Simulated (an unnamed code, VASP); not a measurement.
One calculation of Ni, two programs

Contents of INCAR:

```
  ALGO = Normal
  EDIFF = 1E-7
  ENCUT = 520
  GGA = PE
  ISIF = 2
  ISMEAR = -1
  ISPIN = 2
  LASPH = True
  LCHARG = False
  LMAXMIX = 4
  LORBIT = 11
  LREAL = False
  LWAVE = False
  MAGMOM = 1 1
  NBANDS = 21
  NELM = 150
  PREC = Accurate
  SIGMA = 0.05
```

The input KPOINTS:

```
k-points
0
Gamma
  15 10 15
```

Contents of POSCAR:

```
Ni
1.0
   -1.7593077821      1.7593077821      0.0000000000
    0.0000000000      0.0000000000      3.5186155641
    1.7593077821      1.7593077821      0.0000000000
Ni
2
Direct
    0.0000000000      0.0000000000      0.0000000000
    0.5000000000      0.5000000000      0.5000000000
```

Input for the unnamed code:

```yaml
crystal:
  lattice:
    - [-1.7593077821, 1.7593077821, 0.0]
    - [0.0, 0.0, 3.5186155641]
    - [1.7593077821, 1.7593077821, 0.0]
  atoms:
    - { symbol: Ni, position: [0.0, 0.0, 0.0], spin: 1.0 }
    - { symbol: Ni, position: [0.5, 0.5, 0.5], spin: 1.0 }
magnetization:
  spin_polarized: true
kpoints:
  mp_grid: { grid: [15, 10, 15] }
scf:
  occupations: { method: fermi_dirac, width: 0.05 }
hamiltonian:
  xc: pbe
  pseudopotentials: { kind: all_electron, lapw: { basis_error: 0.001 } }
output:
  forces: true
  stress: true
  eigenvalues: true
```

Alike in both runs: task single point; functional PBE; k mesh 15 × 10 × 15; occupations fermi-dirac, width 0.05 eV; collinear spin.

|  | VASP | unnamed code |
| --- | --- | --- |
| version | VASP 6.6.1 | unnamed code |
| potentials or method | VASP PAW PBE potentials, release 64 (Ni), cutoff 520 eV | all-electron LAPW, scalar-relativistic |

The unnamed code gave:

- pressure (GPa): 0.0
- traceless stress, the component that is largest in VASP (GPa): -0.02
- net moment per atom (μB): 0.65
- size of the moment on the site where the two differ most (μB): 0.67

**Question.** Estimate VASP's values.

**Answer.** Pressure (GPa): 0.0; traceless stress, the component that is largest in VASP (GPa): -0.06; net moment per atom (μB): 0.64; size of the moment on the site where the two differ most (μB): 0.65.

Site moments also hang on the region over which each program counts them. The unnamed code ran all-electron here, and VASP with PAW potentials.

How long it took:

- unnamed code: 36 s of wall time on 2 threads of an Intel Xeon Platinum 8488C (Sapphire Rapids), started by `dft run input.yaml --threads 2 --pin off --max-ram 6144MiB --backend cpu --events-out ev --progress --plain --runs-dir out`.

Each time is that of a single run on a shared host, so it is rough. A time includes anything else that the run computed. The unnamed code was a development build.
